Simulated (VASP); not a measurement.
# Hf4H3 (P-43m) in VASP: a series of runs

The runs below take Hf4H3 through single point, with PBE.

Everything below comes from runs of VASP 6.6.1. Logs are shortened: lines on timing, memory, paths and dates and some standing lists are left out, and cuts for length are marked.

## 1. The cell of the first run

The structure is cubic, space group P-43m (No. 215). Conventional cell: a = 4.643 Å, b = 4.643 Å, c = 4.643 Å, α = 90.00°, β = 90.00°, γ = 90.00°. Hf (site symmetry 3m) has 3 H at 2.04 Å within 2.7 Å. Within 2.7 Å of H (site symmetry -42m) lie 4 Hf at 2.04 Å.

The cell was generated, and may not be a known phase.

## 2. Single point, PBE

The input, INCAR:

```
SYSTEM = Hf4H3
ALGO     = Normal         ! electronic algorithm
EDIFF    = 1E-6           ! SCF threshold, eV
ENCUT    = 500            ! plane-wave cutoff, eV
GGA      = PE             ! functional
GGA_COMPAT= .False.      
ISIF     = 2              ! what is computed and relaxed
ISMEAR   = 0              ! smearing method
LASPH    = .True.         ! aspherical terms in the spheres
LCHARG   = .False.        ! write CHGCAR
LREAL    = .False.        ! projectors in reciprocal space
LWAVE    = .False.        ! write WAVECAR
NBANDS   = 30             ! bands
NELM     = 120            ! most SCF steps
PREC     = Accurate       ! precision mode
SIGMA    = 0.2            ! smearing width, eV
```

The input, KPOINTS:

```
k-points
0
Gamma
  4 4 4
  0 0 0
```

The input, POSCAR:

```
Hf4H3
1.0
    4.6427323788      0.0000000000      0.0000000000
    0.0000000000      4.6427323788      0.0000000000
    0.0000000000      0.0000000000      4.6427323788
Hf H
4 3
Direct
    0.7389481386      0.7389481386      0.7389481386
    0.2610518614      0.2610518614      0.7389481386
    0.2610518614      0.7389481386      0.2610518614
    0.7389481386      0.2610518614      0.2610518614
    0.0000000000      0.0000000000      0.5000000000
    0.5000000000      0.0000000000      0.0000000000
    0.0000000000      0.5000000000      0.0000000000
```

Potentials or basis: VASP PAW PBE potentials, release 64 (Hf_pv, H).

Launch:

```
cat potpaw_PBE.64/Hf_pv/POTCAR potpaw_PBE.64/H/POTCAR > POTCAR
mpirun -np 1 vasp_std > vasp.out
```

OUTCAR:

```text
SYSTEM = Hf4H3
   EDIFF = 1E-6
   ENCUT = 500
   GGA = PE
   ISIF = 2
   ISMEAR = 0
   LASPH = .True.
   LREAL = .False.
   NELM = 120
   PREC = Accurate

 ion  position               nearest neighbor table
   1  0.739  0.739  0.739-   5 2.04   6 2.04   7 2.04   2 3.14   3 3.14   4 3.14   2 3.29   3 3.29
                             2 3.29   4 3.29   3 3.29   4 3.29   3 3.43   4 3.43   2 3.43
   2  0.261  0.261  0.739-   5 2.04   6 2.04   7 2.04   1 3.14   3 3.14   4 3.14   3 3.29   4 3.29
                             1 3.29   3 3.29   1 3.29   4 3.29   3 3.43   4 3.43   1 3.43
   3  0.261  0.739  0.261-   5 2.04   6 2.04   7 2.04   1 3.14   2 3.14   4 3.14   2 3.29   4 3.29
                             1 3.29   2 3.29   1 3.29   4 3.29   2 3.43   4 3.43   1 3.43
   4  0.739  0.261  0.261-   5 2.04   6 2.04   7 2.04   1 3.14   2 3.14   3 3.14   2 3.29   3 3.29
                             1 3.29   2 3.29   1 3.29   3 3.29   2 3.43   3 3.43   1 3.43
   5  0.000  0.000  0.500-   1 2.04   2 2.04   3 2.04   4 2.04
   6  0.500  0.000  0.000-   1 2.04   2 2.04   3 2.04   4 2.04
   7  0.000  0.500  0.000-   1 2.04   2 2.04   3 2.04   4 2.04

  LATTYP: Found a simple cubic cell.
 ALAT       =     4.6427323788

  Lattice vectors:

 A1 = (   4.6427323788,   0.0000000000,   0.0000000000)
 A2 = (   0.0000000000,   4.6427323788,   0.0000000000)
 A3 = (   0.0000000000,   0.0000000000,   4.6427323788)

Analysis of symmetry for initial positions (statically):
=====================================================================
 Subroutine PRICEL returns:
 Original cell was already a primitive cell.

 Routine SETGRP: Setting up the symmetry group for a
 simple cubic supercell.

 Subroutine GETGRP returns: Found 24 space group operations
 (whereof 24 operations were pure point group operations)
 out of a pool of 48 trial point group operations.

The static configuration has the point symmetry T_d .

Analysis of symmetry for dynamics (positions and initial velocities):
=====================================================================
 Subroutine PRICEL returns:
 Original cell was already a primitive cell.

 Routine SETGRP: Setting up the symmetry group for a
 simple cubic supercell.

 Subroutine GETGRP returns: Found 24 space group operations
 (whereof 24 operations were pure point group operations)
 out of a pool of 48 trial point group operations.

The dynamic configuration has the point symmetry T_d .

 Subroutine INISYM returns: Found 24 space group operations
 (whereof 24 operations are pure point group operations),
 and found     1 'primitive' translations

----------------------------------------------------------------------------------------

                                     Primitive cell

  volume of cell :     100.0739

  direct lattice vectors                    reciprocal lattice vectors
     4.642732379  0.000000000  0.000000000     0.215390403  0.000000000  0.000000000
     0.000000000  4.642732379  0.000000000     0.000000000  0.215390403  0.000000000
     0.000000000  0.000000000  4.642732379     0.000000000  0.000000000  0.215390403

  length of vectors
     4.642732379  4.642732379  4.642732379     0.215390403  0.215390403  0.215390403

  position of ions in fractional coordinates (direct lattice)
     0.738948139  0.738948139  0.738948139
     0.261051861  0.261051861  0.738948139
     0.261051861  0.738948139  0.261051861
     0.738948139  0.261051861  0.261051861
     0.000000000  0.000000000  0.500000000
     0.500000000  0.000000000  0.000000000
     0.000000000  0.500000000  0.000000000

  ion indices of the primitive-cell ions
   primitive index   ion index
                 1           1
                 2           2
                 3           3
                 4           4
                 5           5
                 6           6
                 7           7

----------------------------------------------------------------------------------------

 KPOINTS: k-points

Automatic generation of k-mesh.
 Grid dimensions read from file:
 generate k-points for:    4    4    4

 Generating k-lattice:

  Cartesian coordinates                     Fractional coordinates (reciprocal lattice)
     0.053847601  0.000000000  0.000000000     0.250000000  0.000000000  0.000000000
     0.000000000  0.053847601  0.000000000     0.000000000  0.250000000  0.000000000
     0.000000000  0.000000000  0.053847601     0.000000000  0.000000000  0.250000000

  Length of vectors
     0.053847601  0.053847601  0.053847601

  Shift w.r.t. Gamma in fractional coordinates (k-lattice)
     0.000000000  0.000000000  0.000000000

 Subroutine IBZKPT returns following result:
 ===========================================

 Found     10 irreducible k-points:

 Following reciprocal coordinates:
            Coordinates               Weight
  0.000000  0.000000  0.000000      1.000000
  0.250000  0.000000  0.000000      6.000000
  0.500000  0.000000  0.000000      3.000000
  0.250000  0.250000  0.000000     12.000000
  0.500000  0.250000  0.000000     12.000000
  0.500000  0.500000  0.000000      3.000000
  0.250000  0.250000  0.250000      8.000000
  0.500000  0.250000  0.250000     12.000000
  0.500000  0.500000  0.250000      6.000000
  0.500000  0.500000  0.500000      1.000000
   k-points           NKPTS =     10   k-points in BZ     NKDIM =     10   number of bands    NBANDS=     30
   number of dos      NEDOS =    301   number of ions     NIONS =      7
   total plane-waves  NPLWV =  46656
   dimension x,y,z NGX =    36 NGY =   36 NGZ =   36
   dimension x,y,z NGXF=    72 NGYF=   72 NGZF=   72
   ions per type =               4   3
   NGX,Y,Z   is equivalent  to a cutoff of  12.89, 12.89, 12.89 a.u.
   NGXF,Y,Z  is equivalent  to a cutoff of  25.78, 25.78, 25.78 a.u.
 SYSTEM =  Hf4H3
   PREC   = accura    normal or accurate (medium, high low for compatibility)
   ISTART =      0    job   : 0-new  1-cont  2-samecut
   ICHARG =      2    charge: 1-file 2-atom 10-const
   ISPIN  =      1    spin polarized calculation?
   LNONCOLLINEAR =      F non collinear calculations
   LSORBIT =      F    spin-orbit coupling
   LASPH  =      T    aspherical Exc in radial PAW
   ENCUT  =  500.0 eV  36.75 Ry    6.06 a.u.   8.46  8.46  8.46*2*pi/ulx,y,z
   NELM   =    120;   NELMIN=  2; NELMDL= -5     # of ELM steps
   EDIFF  = 0.1E-05   stopping-criterion for ELM
   LREAL  =      F    real-space projection
   EDIFFG = 0.1E-04   stopping-criterion for IOM
   NSW    =      0    number of steps for IOM
   IBRION =     -1    ionic relax: 0-MD 1-quasi-New 2-CG
   NFREE  =      0    steps in history (QN), initial steepest desc. (CG)
   ISIF   =      2    stress and relaxation
   ISYM   =      2    0-nonsym 1-usesym 2-fastsym
   POTIM  = 0.5000    time-step for ionic-motion
   TEBEG  =    0.0;   TEEND  =   0.0 temperature during run
   PSTRESS=    0.0 pullay stress
   NELECT =      43.0000    total number of electrons
   NUPDOWN=      -1.0000    fix difference up-down
   EMIN   =  10.00;   EMAX   =-10.00  energy-range for DOS
   EFERMI =   0.00;   METHOD = LEGACY
   ISMEAR =     0;   SIGMA  =   0.20  broadening in eV -4-tet -1-fermi 0-gaus
   EFERMI_NEDOS =   21; number of points for ismear=-14 and -15
   IALGO  =     38    algorithm
   IMIX   =      4    mixing-type and parameters
     AMIX     =   0.40;   BMIX     =  1.00
     AMIX_MAG =   1.60;   BMIX_MAG =  1.00
  volume/ion in A,a.u.               =      14.30        96.48
  Fermi-wavevector in a.u.,A,eV,Ry     =   1.235352  2.334476 20.763772  1.526094
  Thomas-Fermi vector in A             =   2.370005
   LORBIT       =      0    0 simple, 1 ext, 2 COOP (PROOUT), +10 PAW based schemes
   GGA     = PE    functional components
   LHFCALC =     F    Hartree Fock is set to
   AEXX    =    0.0000 exact exchange contribution
   IVDW    =     0    specifies the selected vdW correction
   LEPSILON=     F    determine dielectric tensor
   LRPA    =     F    only Hartree local field effects (RPA)
 non-spin polarized calculation
 Gauss-broadening in eV      SIGMA  =   0.20
  energy-cutoff  :      500.00
  volume of cell :      100.07
 maximum number of plane-waves:      2560
 NGX is ok and might be reduce to    36

 number of electron      43.0000006 magnetization

 Free energy of the ion-electron system (eV)
  ---------------------------------------------------
  ext. energy  EPLUGINS =         0.00000000
  ---------------------------------------------------
  free energy    TOTEN  =       -51.76951182 eV

  energy without entropy =      -51.68500204  energy(sigma->0) =      -51.72725693

 E-fermi :   4.2564     XC(G=0): -11.1141

 val. band max:        4.1742498733   @ k =   0.5000   0.2500   0.2500
 cond. band min:       4.2743438143   @ k =   0.2500   0.0000   0.0000
 fundamental gap:      0.1000939410
 Fermi energy:         4.2563802197

 k-point     1 :       0.0000    0.0000    0.0000
  band No.  band energies     occupation
      1     -26.5412      2.00000
      2     -26.5327      2.00000
      3     -26.5327      2.00000
      4     -26.1806      2.00000
      5     -26.1806      2.00000
      6     -26.1806      2.00000
[... 22 lines left out ...]
     29       9.8234      0.00000
     30       9.9610      0.00000

 k-point     2 :       0.2500    0.0000    0.0000
  band No.  band energies     occupation
      1     -26.4965      2.00000
      2     -26.4801      2.00000
      3     -26.4596      2.00000
      4     -26.2256      2.00000
      5     -26.2143      2.00000
      6     -26.1905      2.00000
[... 22 lines left out ...]
     29       8.2845      0.00000
     30       8.7515      0.00000

 k-point     3 :       0.5000    0.0000    0.0000
  band No.  band energies     occupation
      1     -26.4280      2.00000
      2     -26.3675      2.00000
      3     -26.3299      2.00000
      4     -26.3239      2.00000
      5     -26.2802      2.00000
      6     -26.2085      2.00000
[... 220 lines left out ...]
     29       8.5234      0.00000
     30       8.9147      0.00000

 k-point    10 :       0.5000    0.5000    0.5000
  band No.  band energies     occupation
      1     -26.5643      2.00000
      2     -26.5643      2.00000
      3     -26.5643      2.00000
      4     -26.5622      2.00000
      5     -26.0432      2.00000
      6     -26.0432      2.00000
[... 22 lines left out ...]
     29       9.8011      0.00000
     30       9.8045      0.00000

------------------------ aborting loop because EDIFF is reached ----------------------------------------

  FORCE on cell =-STRESS in cart. coord.  units (eV):
  Direction    XX          YY          ZZ          XY          YZ          ZX
  --------------------------------------------------------------------------------------
  -------------------------------------------------------------------------------------
  Total       -0.4922644     -0.4922644     -0.4922644     -0.0000000     -0.0000000     -0.0000000
  in kB       -7.8811215     -7.8811215     -7.8811215     -0.0000000     -0.0000000     -0.0000000
  external PRESSURE =      -7.8811215 kB  Pullay stress =       0.0000000 kB

 VOLUME and BASIS-vectors are now :
 -----------------------------------------------------------------------------
  energy-cutoff  :      500.00
  volume of cell :      100.07
      direct lattice vectors                 reciprocal lattice vectors
     4.642732379  0.000000000  0.000000000     0.215390403  0.000000000  0.000000000
     0.000000000  4.642732379  0.000000000     0.000000000  0.215390403  0.000000000
     0.000000000  0.000000000  4.642732379     0.000000000  0.000000000  0.215390403

 POSITION                                       TOTAL-FORCE (eV/Angst)
 -----------------------------------------------------------------------------------
      3.43074      3.43074      3.43074         0.015008      0.015008      0.015008
      1.21199      1.21199      3.43074        -0.015008     -0.015008      0.015008
      1.21199      3.43074      1.21199        -0.015008      0.015008     -0.015008
      3.43074      1.21199      1.21199         0.015008     -0.015008     -0.015008
      0.00000      0.00000      2.32137         0.000000      0.000000     -0.000000
      2.32137      0.00000      0.00000         0.000000      0.000000     -0.000000
      0.00000      2.32137      0.00000         0.000000      0.000000     -0.000000
 -----------------------------------------------------------------------------------
    total drift:                                0.000000      0.000000      0.000000

  FREE ENERGIE OF THE ION-ELECTRON SYSTEM (eV)
  ---------------------------------------------------
  free  energy   TOTEN  =       -51.7695118244 eV

  energy  without entropy=      -51.6850020368  energy(sigma->0) =      -51.72725693
```

It took 18 s on 1 thread of Intel Xeon (Emerald Rapids), shared host; peak memory 0.2 GiB.

Results:

```yaml
Free_energy: -51.7695 eV
Pressure: -0.8 GPa
Largest_force: 0.026 eV/Å
Band_gap_on_the_k_mesh: zero (an odd number of electrons rules out a gap without spin polarisation)
```

Forces in eV/Å, atoms in the order of the input:
```
Hf   0.015  0.015  0.015
Hf  -0.015 -0.015  0.015
Hf  -0.015  0.015 -0.015
Hf   0.015 -0.015 -0.015
H    0.000  0.000  0.000
H    0.000  0.000  0.000
H    0.000  0.000  0.000
```

Caveat: spin-orbit coupling is left out, which moves the levels of the heavy elements; an odd number of electrons without spin polarisation forces a metal; a magnetic or distorted state may lie lower.

(Continued in part 2 of 2.)

The gap in the log of VASP goes by the Fermi energy; the results here count the filled bands.